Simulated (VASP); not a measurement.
Runs of VASP 6.6.1 on CuAu. The structure is that of space group R-3m (No. 166), or close to it. The cells are those of the table. 

| task | level | cell | k mesh | cutoff (eV) | second try | grid for exact exchange (PRECFOCK) | share of exact exchange | screening parameter | gap on the mesh (eV) | pressure (GPa) | relaxed volume (Å³/atom) |
| --- | --- | --- | --- | --- | --- | --- | --- | --- | --- | --- | --- |
| relaxation of cell and atoms | PBEsol | relaxed from a = 4.571 Å, angles 36.8°, 2 atoms | 11 × 11 × 11 | 600 | - | - | - | - | none | 0.0 | (b) |
| relaxation of cell and atoms | BLYP | relaxed from a = 4.571 Å, angles 36.8°, 2 atoms | 11 × 11 × 11 | 600 | - | - | - | - | none | 0.0 | 16.64 |
| relaxation of cell and atoms | r2SCAN | relaxed from a = 4.571 Å, angles 36.8°, 2 atoms | 11 × 11 × 11 | 650 | timeout | - | - | - | none | 0.0 | (a) |
| single point | HSE06 | a = 4.459 Å, angles 38.1°, 2 atoms | 6 × 6 × 6 | 480 | timeout | Normal | 0.25 | 0.2079 1/Å | none | -0.1 | - |
| relaxation of cell and atoms | revPBE | relaxed from a = 4.571 Å, angles 36.8°, 2 atoms | 11 × 11 × 11 | 600 | - | - | - | - | none | 0.0 | 15.64 |

Alike in all rows: potentials or basis VASP PAW PBE potentials, release 64 (Au, Cu); no spin polarisation; smearing fermi-dirac 0.05 eV.

Task: Fill in the values left out.

Result: (a) 14.85; (b) 14.49.

Caveats: some runs use coarse meshes; the PAW data sets were made with another functional, which shifts forces and pressure a little; spin-orbit coupling is left out, which moves the levels of the heavy elements.

A k mesh can miss the band edges, and the runs leave out spin-orbit coupling on Au.

A gap of «none» marks levels without a gap at the run's occupations.

Wall time of the runs with 2 atoms in the input: r2SCAN cell relaxation, 9.7 min on 8 MPI ranks; revPBE cell relaxation, 11 min on one MPI rank; PBEsol cell relaxation, 16 min on one MPI rank; HSE06 single point, 31 min on 8 MPI ranks; BLYP cell relaxation, 47 min on one MPI rank. They ran on various AMD EPYC and Intel Xeon processors. Launch command of the longest: `mpirun -np 1 vasp_std > vasp.out`. The times give a sense of scale, and aren't a controlled comparison. The hosts were shared, so the times are rough.
